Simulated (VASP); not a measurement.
PbSO, 3 atoms in the cell. The cell holds a slab with vacuum, 3 atoms: a = 3.063 Å, b = 3.063 Å, c = 18.000 Å, α = 90.00°, β = 90.00°, γ = 120.00°. 

```yaml
Program: VASP 6.6.1
Task: relaxation of cell and atoms
Functional: PBE
Potentials_or_basis: VASP PAW PBE potentials, release 64 (Pb_d, O, S)
Cutoff: 700 eV
k_mesh: 12 × 12 × 1
Occupations: fermi-dirac, width 0.02 eV
Spin: no spin polarisation
Dipole_correction: yes
Further_INCAR_settings: ALGO = Normal; EDIFF = 1e-07; NELMDL = -8; IBRION = 2; EDIFFG = -0.005; NSW = 80; ISIF = 3
```

Potentials or basis: VASP PAW PBE potentials, release 64 (Pb_d, O, S).

Command:

```console
$ cat potpaw_PBE.64/Pb_d/POTCAR potpaw_PBE.64/O/POTCAR potpaw_PBE.64/S/POTCAR > POTCAR
$ mpirun -np 1 vasp_std > vasp.out
```

Hardware: 1 thread of AMD EPYC 9R45 96-Core Processor (Zen 5), on a shared host.

Question: Estimate the wall time of this run.

Answer: Run time: 9.8 min on 1 thread of AMD EPYC 9R45 96-Core Processor (Zen 5), on a shared host, peak memory 0.39 GiB. Counts: scf iterations 175, k points 19, ion steps 11.
